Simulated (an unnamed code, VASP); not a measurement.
## Al2GaP2 in VASP and in the unnamed code

```
Al Ga P
1.0
    -1.78447    1.78447    6.43354
     1.78447   -1.78447    6.43354
     1.78447    1.78447   -6.43354
Al Ga P
2 1 2
Cartesian
  0.0000 1.7845 3.2168
  1.7845 0.0000 3.2168
  0.0000 0.0000 0.0000
  0.0000 0.0000 8.3377
  0.0000 0.0000 4.5293
```

Change from the starting cell: species swapped into the TlCu2S2 type (I4/mmm, No. 139).

Alike in both runs: task relaxation of cell and atoms; functional PBE; k mesh 6 × 6 × 6; occupations gaussian, width 0.1 eV; no spin polarisation.

```csv
,VASP,unnamed code
version,VASP 6.6.1,unnamed code
potentials or method,"VASP PAW PBE potentials, release 64 (Al, Ga_d, P)","scalar-relativistic, plane waves, PAW"
plane-wave cutoff (eV),600,420
valence electrons in the cell,29,29
```

```csv
,VASP,unnamed code,unnamed code less VASP
"gap on the k mesh at the Fermi level, each at its own relaxed structure (eV)",none,none,-
relaxed volume (Å³/atom),20.05,19.93,-0.123
relaxed length of the cell vector where the two differ most in proportion (Å),7.028,7.022,-0.0056
```

A gap of «none» marks a metal or a gap that the smearing closes.

The k mesh is coarse, so the values compare programs but aren't converged. Noted on VASP's run: the volume moved by over 15 %.

How long it took:

- unnamed code: 25 s of wall time on 1 thread of an Arm Neoverse V1, started by `dft run input.yaml --threads 1 --pin off --max-ram 2560MiB --backend cpu --events-out ev --progress --plain --runs-dir out`.

Each time is that of a single run on a shared host, so it is rough. The unnamed code's time covers its whole relaxation, of 6 steps. The unnamed code was a development build.
